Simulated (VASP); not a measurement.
# Mg4Se (P3m1) in VASP: relaxation of cell and atoms with PBE

Aim: the relaxation of cell and atoms of Mg4Se with PBE.

Everything below comes from runs of VASP 6.6.1. Logs are shortened: lines on timing, memory, paths and dates and some standing lists are left out, and cuts for length are marked.

**1. The cell of the first run**

It takes space group P3m1 (No. 156, trigonal). Conventional cell: a = 4.734 Å, b = 4.734 Å, c = 5.538 Å, α = 90.00°, β = 90.00°, γ = 120.00°. Within 4.1 Å of Mg (site symmetry 3m) lie 6 Mg at 3.01 to 3.25 Å and 6 Se at 3.78 to 4.01 Å. Within 3.1 Å of Mg (site symmetry m) lie 5 Mg at 2.21 to 3.01 Å and 2 Se at 2.39 Å. Se (site symmetry 3m) has 6 Mg at 2.39 Å within 3.2 Å.

The cell was generated, and may not be a known phase.

**2. Relaxation of cell and atoms, PBE**

INCAR

```
SYSTEM = Mg4Se
ALGO = Normal ; EDIFF = 1E-7
EDIFFG = -0.08 ; ENCUT = 600
GGA = PE ; GGA_COMPAT = .FALSE.
IBRION = 2 ; ISIF = 3
ISMEAR = 0 ; LASPH = .TRUE.
LCHARG = .FALSE. ; LREAL = .FALSE.
LWAVE = .FALSE. ; NELM = 120
NELMIN = 4 ; NSW = 36
PREC = Accurate ; SIGMA = 0.2
```

KPOINTS

```
k-points
0
G
  4 4 3
  0 0 0
```

POSCAR

```
Mg4Se
1.0
    4.7341577000      0.0000000000      0.0000000000
   -2.3670788500      4.0999008300      0.0000000000
    0.0000000000      0.0000000000      5.5383680000
Mg Se
4 1
Direct
    0.6666666700      0.3333333300      0.8738446600
    0.8446255900      0.1553744100      0.3976186800
    0.8446255900      0.6892511900      0.3976186800
    0.3107488100      0.1553744100      0.3976186800
    0.3333333300      0.6666666700      0.3445109000
```

Potentials or basis: VASP PAW PBE potentials, release 64 (Mg, Se).

Started as:

```bash
> cat potpaw_PBE.64/Mg/POTCAR potpaw_PBE.64/Se/POTCAR > POTCAR
> mpirun -np 1 vasp_std > vasp.out
```

OUTCAR:

```text
SYSTEM = Mg4Se
   EDIFF = 1E-7
   EDIFFG = -0.08
   ENCUT = 600
   GGA = PE
   IBRION = 2
   ISIF = 3
   ISMEAR = 0
   LASPH = .TRUE.
   LREAL = .FALSE.
   NELM = 120
   NELMIN = 4
   NSW = 36
   PREC = Accurate

 ion  position               nearest neighbor table
   1  0.667  0.333  0.874-   2 3.01   3 3.01   4 3.01   2 3.25   3 3.25   4 3.25
   2  0.845  0.155  0.398-   3 2.21   4 2.21   5 2.39   5 2.39   3 2.53   4 2.53   1 3.01   1 3.25

   3  0.845  0.689  0.398-   2 2.21   4 2.21   5 2.39   5 2.39   2 2.53   4 2.53   1 3.01   1 3.25

   4  0.311  0.155  0.398-   3 2.21   2 2.21   5 2.39   5 2.39   3 2.53   2 2.53   1 3.01   1 3.25

   5  0.333  0.667  0.345-   4 2.39   2 2.39   2 2.39   4 2.39   3 2.39   3 2.39

  LATTYP: Found a hexagonal cell.
 ALAT       =     4.7341577000
 C/A-ratio  =     1.1698739989

  Lattice vectors:

 A1 = (   4.7341577000,   0.0000000000,   0.0000000000)
 A2 = (  -2.3670788500,   4.0999008300,   0.0000000000)
 A3 = (   0.0000000000,   0.0000000000,   5.5383680000)

Analysis of symmetry for initial positions (statically):
=====================================================================
 Subroutine PRICEL returns:
 Original cell was already a primitive cell.

 Routine SETGRP: Setting up the symmetry group for a
 hexagonal supercell.

 Subroutine GETGRP returns: Found  6 space group operations
 (whereof  6 operations were pure point group operations)
 out of a pool of 24 trial point group operations.

The static configuration has the point symmetry C_3v.

Analysis of symmetry for dynamics (positions and initial velocities):
=====================================================================
 Subroutine PRICEL returns:
 Original cell was already a primitive cell.

 Routine SETGRP: Setting up the symmetry group for a
 hexagonal supercell.

 Subroutine GETGRP returns: Found  6 space group operations
 (whereof  6 operations were pure point group operations)
 out of a pool of 24 trial point group operations.

The dynamic configuration has the point symmetry C_3v.

 Subroutine INISYM returns: Found  6 space group operations
 (whereof  6 operations are pure point group operations),
 and found     1 'primitive' translations

----------------------------------------------------------------------------------------

                                     Primitive cell

  volume of cell :     107.4974

  direct lattice vectors                    reciprocal lattice vectors
     4.734157700  0.000000000  0.000000000     0.211230817  0.121954169  0.000000000
    -2.367078850  4.099900830  0.000000000     0.000000000  0.243908339  0.000000000
     0.000000000  0.000000000  5.538368000     0.000000000  0.000000000  0.180558605

  length of vectors
     4.734157700  4.734157697  5.538368000     0.243908338  0.243908339  0.180558605

  position of ions in fractional coordinates (direct lattice)
     0.666666670  0.333333330  0.873844660
     0.844625590  0.155374410  0.397618680
     0.844625590  0.689251190  0.397618680
     0.310748810  0.155374410  0.397618680
     0.333333330  0.666666670  0.344510900

  ion indices of the primitive-cell ions
   primitive index   ion index
                 1           1
                 2           2
                 3           3
                 4           4
                 5           5

----------------------------------------------------------------------------------------

 KPOINTS: k-points

Automatic generation of k-mesh.
 Grid dimensions read from file:
 generate k-points for:    4    4    3

 Generating k-lattice:

  Cartesian coordinates                     Fractional coordinates (reciprocal lattice)
     0.052807704  0.030488542  0.000000000     0.250000000  0.000000000  0.000000000
     0.000000000  0.060977085  0.000000000     0.000000000  0.250000000  0.000000000
     0.000000000  0.000000000  0.060186202     0.000000000  0.000000000  0.333333333

  Length of vectors
     0.060977085  0.060977085  0.060186202

  Shift w.r.t. Gamma in fractional coordinates (k-lattice)
     0.000000000  0.000000000  0.000000000

 Subroutine IBZKPT returns following result:
 ===========================================

 Found      9 irreducible k-points:

 Following reciprocal coordinates:
            Coordinates               Weight
  0.000000  0.000000  0.000000      1.000000
  0.250000  0.000000  0.000000      6.000000
  0.500000  0.000000  0.000000      3.000000
  0.250000  0.250000  0.000000      6.000000
  0.000000  0.000000  0.333333      2.000000
  0.250000  0.000000  0.333333      6.000000
  0.000000  0.250000  0.333333      6.000000
  0.500000  0.000000  0.333333      6.000000
  0.250000  0.250000  0.333333     12.000000
   k-points           NKPTS =      9   k-points in BZ     NKDIM =      9   number of bands    NBANDS=     11
   number of dos      NEDOS =    301   number of ions     NIONS =      5
   total plane-waves  NPLWV =  76800
   dimension x,y,z NGX =    40 NGY =   40 NGZ =   48
   dimension x,y,z NGXF=    80 NGYF=   80 NGZF=   96
   ions per type =               4   1
   NGX,Y,Z   is equivalent  to a cutoff of  14.05, 14.05, 14.41 a.u.
   NGXF,Y,Z  is equivalent  to a cutoff of  28.09, 28.09, 28.82 a.u.
 SYSTEM =  Mg4Se
   PREC   = accura    normal or accurate (medium, high low for compatibility)
   ISTART =      0    job   : 0-new  1-cont  2-samecut
   ICHARG =      2    charge: 1-file 2-atom 10-const
   ISPIN  =      1    spin polarized calculation?
   LNONCOLLINEAR =      F non collinear calculations
   LSORBIT =      F    spin-orbit coupling
   LASPH  =      T    aspherical Exc in radial PAW
   ENCUT  =  600.0 eV  44.10 Ry    6.64 a.u.   9.46  9.46 11.06*2*pi/ulx,y,z
   NELM   =    120;   NELMIN=  4; NELMDL= -5     # of ELM steps
   EDIFF  = 0.1E-06   stopping-criterion for ELM
   LREAL  =      F    real-space projection
   EDIFFG = -.8E-01   stopping-criterion for IOM
   NSW    =     36    number of steps for IOM
   IBRION =      2    ionic relax: 0-MD 1-quasi-New 2-CG
   NFREE  =      1    steps in history (QN), initial steepest desc. (CG)
   ISIF   =      3    stress and relaxation
   ISYM   =      2    0-nonsym 1-usesym 2-fastsym
   POTIM  = 0.5000    time-step for ionic-motion
   TEBEG  =    0.0;   TEEND  =   0.0 temperature during run
   PSTRESS=    0.0 pullay stress
   NELECT =      14.0000    total number of electrons
   NUPDOWN=      -1.0000    fix difference up-down
   EMIN   =  10.00;   EMAX   =-10.00  energy-range for DOS
   EFERMI =   0.00;   METHOD = LEGACY
   ISMEAR =     0;   SIGMA  =   0.20  broadening in eV -4-tet -1-fermi 0-gaus
   EFERMI_NEDOS =   21; number of points for ismear=-14 and -15
   IALGO  =     38    algorithm
   IMIX   =      4    mixing-type and parameters
     AMIX     =   0.40;   BMIX     =  1.00
     AMIX_MAG =   1.60;   BMIX_MAG =  1.00
  volume/ion in A,a.u.               =      21.50       145.09
  Fermi-wavevector in a.u.,A,eV,Ry     =   0.829822  1.568136  9.369031  0.688604
  Thomas-Fermi vector in A             =   1.942434
   LORBIT       =      0    0 simple, 1 ext, 2 COOP (PROOUT), +10 PAW based schemes
   GGA     = PE    functional components
   LHFCALC =     F    Hartree Fock is set to
   AEXX    =    0.0000 exact exchange contribution
   IVDW    =     0    specifies the selected vdW correction
   LEPSILON=     F    determine dielectric tensor
   LRPA    =     F    only Hartree local field effects (RPA)
 conjugate gradient relaxation of ions
 non-spin polarized calculation
 Gauss-broadening in eV      SIGMA  =   0.20
  energy-cutoff  :      600.00
  volume of cell :      107.50
 maximum number of plane-waves:      3611
 NGX is ok and might be reduce to    40

--------------------------------------- Ionic step        1  -------------------------------------------

 number of electron      14.0000001 magnetization

 Free energy of the ion-electron system (eV)
  ---------------------------------------------------
  ext. energy  EPLUGINS =         0.00000000
  ---------------------------------------------------
  free energy    TOTEN  =        -3.65355150 eV

  energy without entropy =       -3.62968158  energy(sigma->0) =       -3.64161654

------------------------ aborting loop because EDIFF is reached ----------------------------------------

  FORCE on cell =-STRESS in cart. coord.  units (eV):
  Direction    XX          YY          ZZ          XY          YZ          ZX
  --------------------------------------------------------------------------------------
  -------------------------------------------------------------------------------------
  Total       31.5350717     31.5350716     -0.0342794      0.0000000      0.0000000      0.0000000
  in kB      470.0093776    470.0093767     -0.5109123      0.0000000      0.0000000      0.0000000
  external PRESSURE =     313.1692806 kB  Pullay stress =       0.0000000 kB
[... 98 lines left out ...]
  FREE ENERGIE OF THE ION-ELECTRON SYSTEM (eV)
  ---------------------------------------------------
  free  energy   TOTEN  =        -9.1855700250 eV

  energy  without entropy=       -9.1299969923  energy(sigma->0) =       -9.15778351

[... ionic steps 4 to 7 ...]

--------------------------------------- Ionic step        8  -------------------------------------------

 number of electron      14.0000001 magnetization

------------------------ aborting loop because EDIFF is reached ----------------------------------------

  FORCE on cell =-STRESS in cart. coord.  units (eV):
  Direction    XX          YY          ZZ          XY          YZ          ZX
  --------------------------------------------------------------------------------------
  -------------------------------------------------------------------------------------
  Total       -0.2234059     -0.2234059     -0.7708405      0.0000000      0.0000000      0.0000000
  in kB       -2.2595854     -2.2595854     -7.7964797      0.0000000      0.0000000      0.0000000
  external PRESSURE =      -4.1052168 kB  Pullay stress =       0.0000000 kB
[... 63 lines left out ...]
  energy  without entropy=       -9.3159500623  energy(sigma->0) =       -9.34452435

--------------------------------------- Ionic step       10  -------------------------------------------

 number of electron      14.0000001 magnetization

 Free energy of the ion-electron system (eV)
  ---------------------------------------------------
  ext. energy  EPLUGINS =         0.00000000
  ---------------------------------------------------
  free energy    TOTEN  =        -9.38013331 eV

  energy without entropy =       -9.32489900  energy(sigma->0) =       -9.35251615

 E-fermi :   1.5570     XC(G=0):  -7.4344

 val. band max:        1.5154197813   @ k =   0.2500   0.2500   0.0000
 cond. band min:       1.5576285238   @ k =   0.5000   0.0000   0.0000
 fundamental gap:      0.0422087425
 Fermi energy:         1.5570457249

 k-point     1 :       0.0000    0.0000    0.0000
  band No.  band energies     occupation
      1     -11.4558      2.00000
      2      -3.3724      2.00000
      3      -2.2925      2.00000
      4      -2.2925      2.00000
      5      -1.1217      2.00000
      6       0.3601      2.00000
      7       1.4440      1.57580
      8       1.4440      1.57580
      9       1.7587      0.15387
     10       2.4474      0.00000
     11       5.7288      0.00000
[... 142 lines left out ...]
  FREE ENERGIE OF THE ION-ELECTRON SYSTEM (eV)
  ---------------------------------------------------
  free  energy   TOTEN  =        -9.3801333127 eV

  energy  without entropy=       -9.3248989968  energy(sigma->0) =       -9.35251615

 reached required accuracy - stopping structural energy minimisation
```

It took 5.2 min on 1 thread of Intel Xeon 8481C, shared host; peak memory 0.27 GiB.

What came out:

* Free energy: -9.3801 eV
* Relaxed volume: 30.90 Å³/atom
* Relaxed cell: a = 5.775 Å, b = 5.775 Å, c = 5.348 Å, α = 90.00°, β = 90.00°, γ = 120.00°
* Space group after relaxing (to 0.1 Å): P3m1 (No. 156)
* Energy gained by relaxing: 1145.3 meV/atom
* Ionic steps: 10
* Pressure after relaxing: 0.0 GPa
* Largest force after relaxing: 0.038 eV/Å
* Band gap on the k mesh: zero (bands 7 and 8 overlap by 0.32 eV)

Forces in eV/Å, atoms in the order of the input:
```
Mg   0.000  0.000  0.033
Mg  -0.026  0.015 -0.024
Mg   0.000 -0.030 -0.024
Mg   0.026  0.015 -0.024
Se   0.000  0.000  0.038
```

Step by step:
| step | energy change (eV) | largest force (eV/Å) | pressure (GPa) | volume (Å³) |
| --- | --- | --- | --- | --- |
| 1 | 0.0000 | 4.1666 | 31.32 | 107.50 |
| 2 | -5.1101 | 1.0650 | -2.49 | 182.80 |
| 3 | -5.5320 | 0.9506 | 1.37 | 153.43 |
| 4 | -5.5379 | 1.0264 | 0.23 | 159.11 |
| 5 | -5.5421 | 1.0104 | 0.51 | 157.59 |
| 6 | -5.6602 | 0.4635 | -0.41 | 160.58 |
| 7 | -5.6871 | 0.2357 | -0.97 | 162.93 |
| 8 | -5.7138 | 0.1539 | -0.41 | 158.41 |
| 9 | -5.7195 | 0.1006 | 0.03 | 155.36 |
| 10 | -5.7266 | 0.0381 | 0.03 | 154.48 |

Final structure:
```xyz
5
Lattice="5.7752 0.0000 0.0000 -2.8876 5.0014 0.0000 0.0000 0.0000 5.3483" Properties=species:S:1:pos:R:3 pbc="T T T"
Mg    2.8876    1.6671    4.7758
Mg    4.3469    0.8246    2.1003
Mg    2.8876    3.3523    2.1003
Mg    1.4282    0.8246    2.1003
Se    0.0000    3.3343    1.8192
```

Caveat: the k points lie up to 0.39 Å⁻¹ apart in the final cell; the volume moved by over 15 % at a fixed basis, so the end points are rough; semilocal functionals underestimate gaps, and a narrow one can read as zero; the relaxation stopped at a loose force limit of 0.08 eV/Å, so its end isn't a converged minimum.

The gap in the log of VASP goes by the Fermi energy; the results here count the filled bands.